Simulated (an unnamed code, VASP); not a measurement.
## Two plane-wave programs on CdInS2

```
Cd In S
1.0
     3.87088    0.00000    0.00000
    -1.93544    3.35228    0.00000
     0.00000    0.00000    6.81106
Cd In S
1 1 2
Direct
  0.00000 0.00000 0.00000
  0.00000 0.00000 0.50000
  0.66667 0.33333 0.77007
  0.33333 0.66667 0.22993
```

Alike in both runs: task single point; functional PBE; k mesh 12 × 12 × 6; occupations gaussian, width 0.15 eV; no spin polarisation.

|  | VASP | unnamed code |
| --- | --- | --- |
| version | VASP 6.6.1 | unnamed code |
| potentials or method | VASP PAW PBE potentials, release 64 (Cd, In_d, S) | scalar-relativistic, plane waves, PAW |
| plane-wave cutoff (eV) | 520 | 420 |
| valence electrons in the cell | 37 | 45 |

The unnamed code gave:

| Property | Result |
| --- | --- |
| gap on the k mesh at the Fermi level (eV) | none |
| pressure (GPa) | 0.4 |
| traceless stress, the component that is largest in VASP (GPa) | -0.33 |
| rms of the force components (eV/Å) | 0.161 |

**Question.** What did VASP give for the same quantities?

**Answer.** gap on the k mesh at the Fermi level (eV): none; pressure (GPa): 0.6; traceless stress, the component that is largest in VASP (GPa): -0.32; rms of the force components (eV/Å): 0.173.

Atom by atom the forces differ by 0.012 eV/Å (rms over components). A gap of «none» marks a metal or a gap that the smearing closes. The functional is the same, so the differences come from potentials, cutoffs and numerics. VASP's potentials hold 37 valence electrons a cell and the unnamed code's 45, so a difference there can come from the potentials and not from the codes.

How long it took:

- unnamed code: 6 s of wall time on 2 threads of an Intel Xeon at 2.7 GHz, started by `dft run input.yaml --threads 2 --pin off --max-ram 4096MiB --backend cpu --events-out ev --progress --plain --runs-dir out`.

Each run was timed once on a host shared with other jobs, which can slow it. A time includes anything else that the run computed. The unnamed code was a development build. These times show the scale of the cost.
